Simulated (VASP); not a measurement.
# Sn4TeSe3 (Pm-3m) in VASP: single point with LDA

Aim: the single point of Sn4TeSe3 with LDA.

All numbers are computed with VASP 6.6.1; they aren't measurements. Logs are shortened: lines on timing, memory, paths and dates and some standing lists are left out, and cuts for length are marked.

**1. The cell of the first run**

Symmetry: Pm-3m, No. 221, cubic system. The conventional cell has a = 5.981 Å, b = 5.981 Å, c = 5.981 Å, α = 90.00°, β = 90.00°, γ = 90.00°. Sn (site symmetry 4/mmm) has 4 Se at 2.99 Å and 2 Te at 2.99 Å within 3.9 Å. Sn (site symmetry m-3m) has 6 Se at 2.99 Å within 3.9 Å. Within 3.9 Å of Se (site symmetry 4/mmm) lie 6 Sn at 2.99 Å. Within 3.9 Å of Te (site symmetry m-3m) lie 6 Sn at 2.99 Å.

**2. Single point, LDA**

Input file INCAR:

```
PREC     = Accurate       # precision mode
ENCUT    = 500            # plane-wave cutoff, eV
EDIFF    = 1E-6           # SCF threshold, eV
ISMEAR   = -1             # smearing method
SIGMA    = 0.01           # smearing width, eV
LREAL    = False          # projectors in reciprocal space
LASPH    = True           # aspherical terms in the spheres
NELM     = 120            # most SCF steps
ALGO     = Normal         # electronic algorithm
ISIF     = 2              # what is computed and relaxed
LWAVE    = False          # write WAVECAR
LCHARG   = True           # write CHGCAR
GGA      = CA             # functional
LELF     = True           # ELF
LVHAR    = True         
NBANDS   = 50             # bands
GGA_COMPAT= False
```

Input file KPOINTS:

```
Automatic mesh
0
Gamma
  2 2 2
```

Input file POSCAR:

```
Sn4TeSe3
1.0
    5.9811330382      0.0000000000      0.0000000000
    0.0000000000      5.9811330382      0.0000000000
    0.0000000000      0.0000000000      5.9811330382
Sn Se Te
4 3 1
Direct
    0.0000000000      0.0000000000      0.0000000000
    0.0000000000      0.5000000000      0.5000000000
    0.5000000000      0.0000000000      0.5000000000
    0.5000000000      0.5000000000      0.0000000000
    0.5000000000      0.5000000000      0.5000000000
    0.0000000000      0.0000000000      0.5000000000
    0.0000000000      0.5000000000      0.0000000000
    0.5000000000      0.0000000000      0.0000000000
```

Potentials or basis: VASP PAW LDA potentials, release 64 (Sn_d, Se, Te).

The run is started by

```
$ cat potpaw_LDA.64/Sn_d/POTCAR potpaw_LDA.64/Se/POTCAR potpaw_LDA.64/Te/POTCAR > POTCAR
$ mpirun -np 1 vasp_std > vasp.out
```

OUTCAR:

```text
PREC = Accurate
   ENCUT = 500
   EDIFF = 1E-6
   ISMEAR = -1
   LREAL = False
   LASPH = True
   NELM = 120
   ISIF = 2
   GGA = CA

 ion  position               nearest neighbor table
   1  0.000  0.000  0.000-   6 2.99   7 2.99   8 2.99   6 2.99   7 2.99   8 2.99
   2  0.000  0.500  0.500-   5 2.99   6 2.99   7 2.99   7 2.99   6 2.99   5 2.99
   3  0.500  0.000  0.500-   5 2.99   6 2.99   8 2.99   8 2.99   5 2.99   6 2.99
   4  0.500  0.500  0.000-   5 2.99   7 2.99   8 2.99   5 2.99   8 2.99   7 2.99
   5  0.500  0.500  0.500-   2 2.99   3 2.99   4 2.99   4 2.99   3 2.99   2 2.99
   6  0.000  0.000  0.500-   1 2.99   2 2.99   3 2.99   1 2.99   2 2.99   3 2.99
   7  0.000  0.500  0.000-   1 2.99   2 2.99   4 2.99   2 2.99   1 2.99   4 2.99
   8  0.500  0.000  0.000-   1 2.99   3 2.99   4 2.99   3 2.99   4 2.99   1 2.99

  LATTYP: Found a simple cubic cell.
 ALAT       =     5.9811330382

  Lattice vectors:

 A1 = (   5.9811330382,   0.0000000000,   0.0000000000)
 A2 = (   0.0000000000,   5.9811330382,   0.0000000000)
 A3 = (   0.0000000000,   0.0000000000,   5.9811330382)

Analysis of symmetry for initial positions (statically):
=====================================================================
 Subroutine PRICEL returns:
 Original cell was already a primitive cell.

 Routine SETGRP: Setting up the symmetry group for a
 simple cubic supercell.

 Subroutine GETGRP returns: Found 48 space group operations
 (whereof 16 operations were pure point group operations)
 out of a pool of 48 trial point group operations.

The static configuration has the point symmetry D_4h.
 The point group associated with its full space group is O_h .

Analysis of symmetry for dynamics (positions and initial velocities):
=====================================================================
 Subroutine PRICEL returns:
 Original cell was already a primitive cell.

 Routine SETGRP: Setting up the symmetry group for a
 simple cubic supercell.

 Subroutine GETGRP returns: Found 48 space group operations
 (whereof 16 operations were pure point group operations)
 out of a pool of 48 trial point group operations.

The dynamic configuration has the point symmetry D_4h.
 The point group associated with its full space group is O_h .

 Subroutine INISYM returns: Found 48 space group operations
 (whereof 16 operations are pure point group operations),
 and found     1 'primitive' translations

----------------------------------------------------------------------------------------

                                     Primitive cell

  volume of cell :     213.9688

  direct lattice vectors                    reciprocal lattice vectors
     5.981133038  0.000000000  0.000000000     0.167192402  0.000000000  0.000000000
     0.000000000  5.981133038  0.000000000     0.000000000  0.167192402  0.000000000
     0.000000000  0.000000000  5.981133038     0.000000000  0.000000000  0.167192402

  length of vectors
     5.981133038  5.981133038  5.981133038     0.167192402  0.167192402  0.167192402

  position of ions in fractional coordinates (direct lattice)
     0.000000000  0.000000000  0.000000000
     0.000000000  0.500000000  0.500000000
     0.500000000  0.000000000  0.500000000
     0.500000000  0.500000000  0.000000000
     0.500000000  0.500000000  0.500000000
     0.000000000  0.000000000  0.500000000
     0.000000000  0.500000000  0.000000000
     0.500000000  0.000000000  0.000000000

  ion indices of the primitive-cell ions
   primitive index   ion index
                 1           1
                 2           2
                 3           3
                 4           4
                 5           5
                 6           6
                 7           7
                 8           8

----------------------------------------------------------------------------------------

 KPOINTS: Automatic mesh

Automatic generation of k-mesh.
 Grid dimensions read from file:
 generate k-points for:    2    2    2

 Generating k-lattice:

  Cartesian coordinates                     Fractional coordinates (reciprocal lattice)
     0.083596201  0.000000000  0.000000000     0.500000000  0.000000000  0.000000000
     0.000000000  0.083596201  0.000000000     0.000000000  0.500000000  0.000000000
     0.000000000  0.000000000  0.083596201     0.000000000  0.000000000  0.500000000

  Length of vectors
     0.083596201  0.083596201  0.083596201

  Shift w.r.t. Gamma in fractional coordinates (k-lattice)
     0.000000000  0.000000000  0.000000000

 Subroutine IBZKPT returns following result:
 ===========================================

 Found      4 irreducible k-points:

 Following reciprocal coordinates:
            Coordinates               Weight
  0.000000  0.000000  0.000000      1.000000
  0.500000  0.000000  0.000000      3.000000
  0.500000  0.500000  0.000000      3.000000
  0.500000  0.500000  0.500000      1.000000
   k-points           NKPTS =      4   k-points in BZ     NKDIM =      4   number of bands    NBANDS=     50
   number of dos      NEDOS =    301   number of ions     NIONS =      8
   total plane-waves  NPLWV = 110592
   dimension x,y,z NGX =    48 NGY =   48 NGZ =   48
   dimension x,y,z NGXF=    96 NGYF=   96 NGZF=   96
   ions per type =               4   3   1
   NGX,Y,Z   is equivalent  to a cutoff of  13.34, 13.34, 13.34 a.u.
   NGXF,Y,Z  is equivalent  to a cutoff of  26.68, 26.68, 26.68 a.u.
 SYSTEM =  unknown system
   PREC   = accura    normal or accurate (medium, high low for compatibility)
   ISTART =      0    job   : 0-new  1-cont  2-samecut
   ICHARG =      2    charge: 1-file 2-atom 10-const
   ISPIN  =      1    spin polarized calculation?
   LNONCOLLINEAR =      F non collinear calculations
   LSORBIT =      F    spin-orbit coupling
   LASPH  =      T    aspherical Exc in radial PAW
   ENCUT  =  500.0 eV  36.75 Ry    6.06 a.u.  10.90 10.90 10.90*2*pi/ulx,y,z
   NELM   =    120;   NELMIN=  2; NELMDL= -5     # of ELM steps
   EDIFF  = 0.1E-05   stopping-criterion for ELM
   LREAL  =      F    real-space projection
   EDIFFG = 0.1E-04   stopping-criterion for IOM
   NSW    =      0    number of steps for IOM
   IBRION =     -1    ionic relax: 0-MD 1-quasi-New 2-CG
   NFREE  =      0    steps in history (QN), initial steepest desc. (CG)
   ISIF   =      2    stress and relaxation
   ISYM   =      2    0-nonsym 1-usesym 2-fastsym
   POTIM  = 0.5000    time-step for ionic-motion
   TEBEG  =    0.0;   TEEND  =   0.0 temperature during run
   PSTRESS=    0.0 pullay stress
   NELECT =      80.0000    total number of electrons
   NUPDOWN=      -1.0000    fix difference up-down
   EMIN   =  10.00;   EMAX   =-10.00  energy-range for DOS
   EFERMI =   0.00;   METHOD = LEGACY
   ISMEAR =    -1;   SIGMA  =   0.01  broadening in eV -4-tet -1-fermi 0-gaus
   EFERMI_NEDOS =   21; number of points for ismear=-14 and -15
   IALGO  =     38    algorithm
   IMIX   =      4    mixing-type and parameters
     AMIX     =   0.40;   BMIX     =  1.00
     AMIX_MAG =   1.60;   BMIX_MAG =  1.00
  volume/ion in A,a.u.               =      26.75       180.49
  Fermi-wavevector in a.u.,A,eV,Ry     =   1.179383  2.228710 18.924931  1.390943
  Thomas-Fermi vector in A             =   2.315694
   LORBIT       =      0    0 simple, 1 ext, 2 COOP (PROOUT), +10 PAW based schemes
   GGA     = CA    functional components
   LHFCALC =     F    Hartree Fock is set to
   AEXX    =    0.0000 exact exchange contribution
   IVDW    =     0    specifies the selected vdW correction
   LEPSILON=     F    determine dielectric tensor
   LRPA    =     F    only Hartree local field effects (RPA)
 non-spin polarized calculation
  energy-cutoff  :      500.00
  volume of cell :      213.97
 maximum number of plane-waves:      5520
 NGX is ok and might be reduce to    48

 number of electron      79.9999987 magnetization

 Free energy of the ion-electron system (eV)
  ---------------------------------------------------
  ext. energy  EPLUGINS =         0.00000000
  ---------------------------------------------------
  free energy    TOTEN  =       -34.86528905 eV

  energy without entropy =      -34.86084856  energy(sigma->0) =      -34.86306881

 E-fermi :   6.9442     XC(G=0): -10.1063

 val. band max:        6.9421292393   @ k =   0.5000   0.5000   0.5000
 cond. band min:       6.9567738212   @ k =   0.5000   0.5000   0.5000
 fundamental gap:      0.0146445819
 Fermi energy:         6.9442138413

 k-point     1 :       0.0000    0.0000    0.0000
  band No.  band energies     occupation
      1     -15.3662      2.00000
      2     -15.3254      2.00000
      3     -15.3254      2.00000
      4     -15.3067      2.00000
      5     -15.3067      2.00000
      6     -15.3067      2.00000
[... 42 lines left out ...]
     49      11.5500      0.00000
     50      11.9068      0.00000

 k-point     2 :       0.5000    0.0000    0.0000
  band No.  band energies     occupation
      1     -15.3516      2.00000
      2     -15.3363      2.00000
      3     -15.3228      2.00000
      4     -15.3064      2.00000
      5     -15.2969      2.00000
      6     -15.2948      2.00000
[... 42 lines left out ...]
     49      10.7050      0.00000
     50      10.7075      0.00000

 k-point     3 :       0.5000    0.5000    0.0000
  band No.  band energies     occupation
      1     -15.3369      2.00000
      2     -15.3358      2.00000
      3     -15.3358      2.00000
      4     -15.2984      2.00000
      5     -15.2984      2.00000
      6     -15.2974      2.00000
[... 42 lines left out ...]
     49      10.3677      0.00000
     50      10.3696      0.00000

 k-point     4 :       0.5000    0.5000    0.5000
  band No.  band energies     occupation
      1     -15.3360      2.00000
      2     -15.3360      2.00000
      3     -15.3360      2.00000
      4     -15.2991      2.00000
      5     -15.2991      2.00000
      6     -15.2991      2.00000
[... 42 lines left out ...]
     49       7.4223      0.00000
     50       7.4228      0.00000

------------------------ aborting loop because EDIFF is reached ----------------------------------------

  FORCE on cell =-STRESS in cart. coord.  units (eV):
  Direction    XX          YY          ZZ          XY          YZ          ZX
  --------------------------------------------------------------------------------------
  -------------------------------------------------------------------------------------
  Total        0.0164802      0.0164802      0.0164802     -0.0000000     -0.0000000     -0.0000000
  in kB        0.1234023      0.1234023      0.1234023     -0.0000000     -0.0000000     -0.0000000
  external PRESSURE =       0.1234023 kB  Pullay stress =       0.0000000 kB

 VOLUME and BASIS-vectors are now :
 -----------------------------------------------------------------------------
  energy-cutoff  :      500.00
  volume of cell :      213.97
      direct lattice vectors                 reciprocal lattice vectors
     5.981133038  0.000000000  0.000000000     0.167192402  0.000000000  0.000000000
     0.000000000  5.981133038  0.000000000     0.000000000  0.167192402  0.000000000
     0.000000000  0.000000000  5.981133038     0.000000000  0.000000000  0.167192402

 POSITION                                       TOTAL-FORCE (eV/Angst)
 -----------------------------------------------------------------------------------
      0.00000      0.00000      0.00000         0.000000      0.000000      0.000000
      0.00000      2.99057      2.99057         0.000000      0.000000      0.000000
      2.99057      0.00000      2.99057         0.000000      0.000000      0.000000
      2.99057      2.99057      0.00000         0.000000      0.000000      0.000000
      2.99057      2.99057      2.99057         0.000000      0.000000      0.000000
      0.00000      0.00000      2.99057         0.000000      0.000000      0.000000
      0.00000      2.99057      0.00000         0.000000      0.000000      0.000000
      2.99057      0.00000      0.00000         0.000000      0.000000      0.000000
 -----------------------------------------------------------------------------------
    total drift:                                0.000000      0.000000     -0.000000

  FREE ENERGIE OF THE ION-ELECTRON SYSTEM (eV)
  ---------------------------------------------------
  free  energy   TOTEN  =       -34.8652890544 eV

  energy  without entropy=      -34.8608485601  energy(sigma->0) =      -34.86306881
```

Run time: 68 s. Hardware: 1 thread of Intel Xeon 8481C, shared host; peak memory 0.27 GiB.

What came out:

```yaml
Free_energy: -34.8653 eV
Pressure: 0.0 GPa
Band_gap_on_the_k_mesh: 0.01 eV
```

Levels at points of the mesh, in eV from the valence-band top:
```
           k point  band 38  band 39  band 40  band 41  band 42  band 43
(0.00, 0.00, 0.00)    -2.81    -2.81    -2.81     2.05     2.05     2.05
(0.50, 0.00, 0.00)    -2.35    -1.44    -1.17     0.67     0.81     1.62
(0.50, 0.50, 0.00)    -1.33    -1.22    -1.22     0.41     0.55     0.73
(0.50, 0.50, 0.50)    -0.87    -0.87     0.00     0.01     0.01     0.06
```

Caveat: the k points lie up to 0.53 Å⁻¹ apart; semilocal functionals underestimate gaps, and a narrow one can read as zero; spin-orbit coupling is left out, which moves the levels of the heavy elements. A k mesh can miss the band edges.
